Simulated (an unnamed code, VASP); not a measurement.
One calculation of Cu2O, two programs

```
CELL_PARAMETERS angstrom
4.34355 0.00000 0.00000
0.00000 4.34355 0.00000
0.00000 0.00000 4.34355
ATOMIC_POSITIONS crystal
Cu 0.75000 0.25000 0.75000
Cu 0.75000 0.75000 0.25000
Cu 0.25000 0.75000 0.75000
Cu 0.25000 0.25000 0.25000
O 0.50000 0.50000 0.50000
O 0.00000 0.00000 0.00000
```

Alike in both runs: task single point; functional r2SCAN; dispersion D4; k mesh 6 × 6 × 6; occupations fermi-dirac, width 0.05 eV; no spin polarisation.

|  | VASP | unnamed code |
| --- | --- | --- |
| version | VASP 6.6.1 | unnamed code |
| potentials or method | VASP PAW PBE potentials, release 64 (Cu, O) | unnamed-code PAW |
| plane-wave cutoff (eV) | 660 | 500 |
| valence electrons in the cell | 56 | 88 |

|  | VASP | unnamed code | unnamed code less VASP |
| --- | --- | --- | --- |
| gap on the k mesh at the Fermi level (eV) | 0.64 | 0.65 | +0.005 |
| least direct gap on the mesh (eV) | 0.64 | 0.65 | +0.005 |
| pressure (GPa) | -8.1 | -8.6 | -0.53 |

VASP's potentials were made for PBE, not for r2SCAN. VASP's potentials hold 56 valence electrons a cell and the unnamed code's 88, so a difference there can come from the potentials and not from the codes.

How long it took:

- unnamed code: 6.2 s of wall time on 2 threads of an Arm Neoverse V1, started by `dft run input.yaml --threads 2 --pin off --max-ram 5120MiB --backend cpu --events-out ev --progress --plain --runs-dir out`.

Each time is that of a single run on a shared host, so it is rough. A run may also have computed things that aren't shown. The unnamed code was a development build.
